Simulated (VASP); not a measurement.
A run of VASP 6.6.1 is set up as follows.

The input INCAR:

```
  PREC = Accurate
  ENCUT = 400
  EDIFF = 1E-6
  ISMEAR = 0
  SIGMA = 0.01
  LREAL = False
  LASPH = True
  NELM = 120
  ALGO = Normal
  ISIF = 2
  LWAVE = False
  LCHARG = True
  GGA = PE
  IVDW = 12
  LELF = True
  LVHAR = True
  NBANDS = 8
  GGA_COMPAT = False
  NELMDL = -8
```

The input KPOINTS:

```
Automatic mesh
0
Gamma
  1 1 1
```

POSCAR

```
H
1.0
   10.0000000000      0.0000000000      0.0000000000
    0.0000000000     10.5000000000      0.0000000000
    0.0000000000      0.0000000000     11.0000000000
H
2
Direct
    0.0000000000      0.0000000000     -0.0000129395
    0.0000000000      0.0000000000      0.0681947577
```

Potentials or basis: VASP PAW PBE potentials, release 64 (H).

Run with:

```sh
$ cat potpaw_PBE.64/H/POTCAR > POTCAR
$ mpirun -np 1 vasp_gam > vasp.out
```

Q: What does it give for the gap between the frontier levels?

A: 10.15 eV.

Q: What does it give for the largest force?

A: 0.014 eV/Å.

Q: Predict the dispersion energy per atom.

A: -0.001 eV.

Forces in eV/Å, atoms in the order of the input:
```
H    0.000  0.000 -0.014
H    0.000  0.000  0.014
```

Cost: the PBE+D3(BJ) single point behind this (2 atoms in its input) took 28 s of wall time on one MPI rank of Intel Xeon 8481C. The host was shared, so the time is rough.
